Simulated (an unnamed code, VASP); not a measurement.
## One calculation of HfIn4SiO6, two programs

POSCAR

```
HfIn4SiO6
1.0
    3.2302300000     -5.5776800000     -0.0247000000
    3.2302300000      5.5776800000     -0.0247000000
   -1.4906800000      0.0000000000      6.3203000000
Hf In Si O
1 4 1 6
Direct
    0.1017800000      0.1017800000      0.0091200000
    0.7922200000      0.4820400000      0.0081800000
    0.4820400000      0.7922200000      0.0081800000
    0.5447200000      0.2198300000      0.4839800000
    0.2198300000      0.5447200000      0.4839800000
    0.8543300000      0.8543300000      0.4452300000
    0.8350000000      0.5882200000      0.3810400000
    0.5882200000      0.8350000000      0.3810400000
    0.0289900000      0.0289900000      0.2950000000
    0.9792000000      0.9792000000      0.6955500000
    0.4285200000      0.1451400000      0.0743500000
    0.1451400000      0.4285200000      0.0743500000
```

Contents of INCAR.step1:

```
SYSTEM = HfIn4SiO6
ALGO     = Normal         ! electronic algorithm
EDIFF    = 1E-5           ! SCF threshold, eV
ENCUT    = 520            ! plane-wave cutoff, eV
GGA      = PE             ! functional
ISIF     = 2              ! what is computed and relaxed
ISMEAR   = -1             ! smearing method
KPAR     = 2            
LASPH    = .True.         ! aspherical terms in the spheres
LREAL    = .False.        ! projectors in reciprocal space
LWAVE    = .True.         ! write WAVECAR
NBANDS   = 63             ! bands
NELM     = 60             ! most SCF steps
PREC     = Accurate       ! precision mode
SIGMA    = 0.05           ! smearing width, eV
```

The input INCAR.step2:

```
SYSTEM = HfIn4SiO6
AEXX     = 0.25           ! exact-exchange fraction
ALGO     = Normal         ! electronic algorithm
EDIFF    = 1E-6           ! SCF threshold, eV
ENCUT    = 520            ! plane-wave cutoff, eV
ISIF     = 2              ! what is computed and relaxed
ISMEAR   = -1             ! smearing method
ISTART   = 1            
KPAR     = 2            
LASPH    = .True.         ! aspherical terms in the spheres
LCHARG   = .True.         ! write CHGCAR
LHFCALC  = .True.         ! exact exchange
LMIXTAU  = .True.       
LREAL    = .False.        ! projectors in reciprocal space
LVHAR    = .True.       
LWAVE    = .False.        ! write WAVECAR
METAGGA  = R2SCAN         ! meta-GGA
NBANDS   = 63             ! bands
NELM     = 60             ! most SCF steps
PREC     = Accurate       ! precision mode
PRECFOCK = Fast         
SIGMA    = 0.05           ! smearing width, eV
```

KPOINTS

```
k-points
0
Gamma
  2 2 2
  0 0 0
```

The input input.yaml:

```yaml
crystal:
  lattice:
    - [3.23023, -5.57768, -0.0247]
    - [3.23023, 5.57768, -0.0247]
    - [-1.49068, 0.0, 6.3203]
  atoms:
    - { symbol: Hf, position: [0.10178, 0.10178, 0.00912] }
    - { symbol: In, position: [0.79222, 0.48204, 0.00818] }
    - { symbol: In, position: [0.48204, 0.79222, 0.00818] }
    - { symbol: In, position: [0.54472, 0.21983, 0.48398] }
    - { symbol: In, position: [0.21983, 0.54472, 0.48398] }
    - { symbol: Si, position: [0.85433, 0.85433, 0.44523] }
    - { symbol: O, position: [0.835, 0.58822, 0.38104] }
    - { symbol: O, position: [0.58822, 0.835, 0.38104] }
    - { symbol: O, position: [0.02899, 0.02899, 0.295] }
    - { symbol: O, position: [0.9792, 0.9792, 0.69555] }
    - { symbol: O, position: [0.42852, 0.14514, 0.07435] }
    - { symbol: O, position: [0.14514, 0.42852, 0.07435] }
hamiltonian:
  xc: r2scan0
  pseudopotentials: { kind: paw }
kpoints:
  mp_grid: { grid: [2, 2, 2] }
scf:
  occupations: { method: fermi_dirac, width: 0.05 }
output:
  forces: true
  stress: true
  eigenvalues: true
```

Alike in both runs: task single point; functional r2SCAN0; k mesh 2 × 2 × 2; occupations fermi-dirac, width 0.05 eV; no spin polarisation.

|  | VASP | unnamed code |
| --- | --- | --- |
| version | VASP 6.6.1 | unnamed code |
| potentials or method | VASP PAW PBE potentials, release 64 (Hf_pv, In_d, Si, O) | unnamed-code PAW |
| plane-wave cutoff (eV) | 520 | 500 |
| valence electrons in the cell | 102 | 118 |

```csv
,VASP,unnamed code,unnamed code less VASP
gap on the k mesh at the Fermi level (eV),2.39,2.35,-0.040
least direct gap on the mesh (eV),2.75,2.70,-0.045
pressure (GPa),-5.3,-4.7,+0.62
"traceless stress, the component that is largest in VASP (GPa)",0.58,0.54,-0.034
rms of the force components (eV/Å),0.208,0.224,+0.0158
```

VASP's potentials were made for PBE, not for r2SCAN0. Atom by atom the forces differ by 0.092 eV/Å (rms over components). VASP's potentials hold 102 valence electrons a cell and the unnamed code's 118, so a difference there can come from the potentials and not from the codes.

The k mesh is coarse, so the values compare programs but aren't converged. Spin-orbit coupling is off throughout.

Cost of the runs:

|  | VASP | unnamed code |
| --- | --- | --- |
| wall time | not given | 35 s |
| run on | 2 cores (one MPI rank each) | 8 threads |
| processor | Intel Xeon Platinum 8259CL (Skylake/Cascade Lake) | Arm Neoverse V2 |
| launch command | `mpirun -np 2 vasp_std > vasp.out` | `dft run input.yaml --threads 8 --pin off --max-ram 20480MiB --backend cpu --events-out ev --progress --plain --runs-dir out` |

Each time is that of a single run on a shared host, so it is rough. A run may also have computed things that aren't shown. The unnamed code was a development build. These times show the scale of the cost.
